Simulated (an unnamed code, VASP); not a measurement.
# H3CF: VASP beside the unnamed code

```
CELL_PARAMETERS angstrom
6.31875 0.00000 0.00000
0.00000 6.31875 0.00000
0.00000 0.00000 24.42336
ATOMIC_POSITIONS crystal
C 0.19010 0.98595 0.64658
F 0.99494 0.01137 0.61719
H 0.24903 0.82631 0.63756
H 0.29932 0.10795 0.63123
H 0.15093 0.00812 0.68987
```

Alike in both runs: task single point; functional PBE; dispersion D3(BJ); k mesh 3 × 3 × 1; occupations gaussian, width 0.1 eV; no spin polarisation.

```csv
,VASP,unnamed code
version,VASP 6.6.1,unnamed code
potentials or method,"VASP PAW PBE potentials, release 64 (C_h, F_h, H_h)","scalar-relativistic, plane waves, PAW"
plane-wave cutoff (eV),1010,420
valence electrons in the cell,14,14
```

The unnamed code gave:

- gap on the k mesh at the Fermi level (eV): 6.95
- rms of the force components (eV/Å): 0.390

Question: What did VASP give for the same quantities?

Answer: gap on the k mesh at the Fermi level (eV): 6.95; rms of the force components (eV/Å): 0.373.

Atom by atom the forces differ by 0.018 eV/Å (rms over components).

Time and hardware:

|  | VASP | unnamed code |
| --- | --- | --- |
| wall time | not given | 3.6 s |
| run on | 1 core | 4 threads |
| processor | Intel Xeon Platinum 8375C (Ice Lake) | Intel Xeon Platinum 8259CL (Skylake/Cascade Lake) |
| launch command | `mpirun -np 1 vasp_std > vasp.out` | `dft run input.yaml --threads 4 --pin off --max-ram 10240MiB --backend cpu --events-out ev --progress --plain --runs-dir out` |

Each run was timed once on a shared host, so it is rough. A run may also have computed things that aren't shown. The unnamed code was a development build. These times show the scale of the cost.
